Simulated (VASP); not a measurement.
CuPd, 2 atoms in the cell. The structure is cubic, space group Pm-3m (No. 221). The conventional cell has a = 2.988 Å, b = 2.988 Å, c = 2.988 Å, α = 90.00°, β = 90.00°, γ = 90.00°. Cu (site symmetry m-3m) has 8 Pd at 2.59 Å and 6 Cu at 2.99 Å within 3.4 Å. Pd (site symmetry m-3m) has 8 Cu at 2.59 Å and 6 Pd at 2.99 Å within 3.4 Å. 

| Item | Value |
| --- | --- |
| Program | VASP 6.6.1 |
| Task | single point |
| Functional | LDA |
| Potentials or basis | VASP PAW LDA potentials, release 64 (Cu, Pd) |
| Cutoff | 600 eV |
| k mesh | 5 × 5 × 5 |
| Occupations | methfessel-paxton, width 0.15 eV |
| Spin | non-collinear spin, zero start, spin-orbit coupling |
| Starting moments | [[0.0, 0.0, 0.0], [0.0, 0.0, 0.0]] μB |
| Dipole correction | no |
| Further INCAR settings | ALGO = Normal; EDIFF = 1e-06; NBANDS = 33 |

Potentials or basis: VASP PAW LDA potentials, release 64 (Cu, Pd).

Launch:

```console
$ cat potpaw_LDA.64/Cu/POTCAR potpaw_LDA.64/Pd/POTCAR > POTCAR
$ mpirun -np 1 vasp_ncl > vasp.out
```

Hardware: 1 thread of Intel Xeon 8481C, on a shared host.

Question: How long does it take, and how much memory?

Answer: It took 14 s on 1 thread of Intel Xeon 8481C, on a shared host, peak memory 0.18 GiB. Counts: scf iterations 14, k points 10.
